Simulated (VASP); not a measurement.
A run of VASP 6.6.1:

File INCAR:

```
SYSTEM = SrTiO3
PREC     = Accurate       ! precision mode
ENCUT    = 600            ! plane-wave cutoff, eV
EDIFF    = 1E-6           ! SCF threshold, eV
ISMEAR   = 0              ! smearing method
SIGMA    = 0.02           ! smearing width, eV
LREAL    = .FALSE.        ! projectors in reciprocal space
LASPH    = .TRUE.         ! aspherical terms in the spheres
NELM     = 120            ! most SCF steps
ALGO     = Normal         ! electronic algorithm
ISIF     = 2              ! what is computed and relaxed
LWAVE    = .FALSE.        ! write WAVECAR
LCHARG   = .FALSE.        ! write CHGCAR
GGA      = PS             ! functional
NBANDS   = 28             ! bands
GGA_COMPAT= .FALSE.
```

KPOINTS

```
regular mesh
0
G
  8 8 8
  0 0 0
```

File POSCAR:

```
SrTiO3
1.0
    3.8911252391      0.0000000000      0.0000000000
    0.0000000000      3.8911252391      0.0000000000
    0.0000000000      0.0000000000      3.8911252391
Sr Ti O
1 1 3
Direct
    0.0000000000      0.0000000000      0.0000000000
    0.5000000000      0.5000000000      0.5000000000
    0.5000000000      0.0000000000      0.5000000000
    0.5000000000      0.5000000000      0.0000000000
    0.0000000000      0.5000000000      0.5000000000
```

Potentials or basis: VASP PAW PBE potentials, release 64 (Sr_sv, Ti_sv, O).

Launch:

```bash
$ cat potpaw_PBE.64/Sr_sv/POTCAR potpaw_PBE.64/Ti_sv/POTCAR potpaw_PBE.64/O/POTCAR > POTCAR
$ mpirun -np 1 vasp_std > vasp.out
```

Hardware: 1 thread of Intel Xeon 8481C, on a shared host.

Question: Estimate the wall time of this run.

Answer: Run time: 72 s on 1 thread of Intel Xeon 8481C, with other jobs on the host, peak memory 0.22 GiB. Counts: scf iterations 17, k points 35.
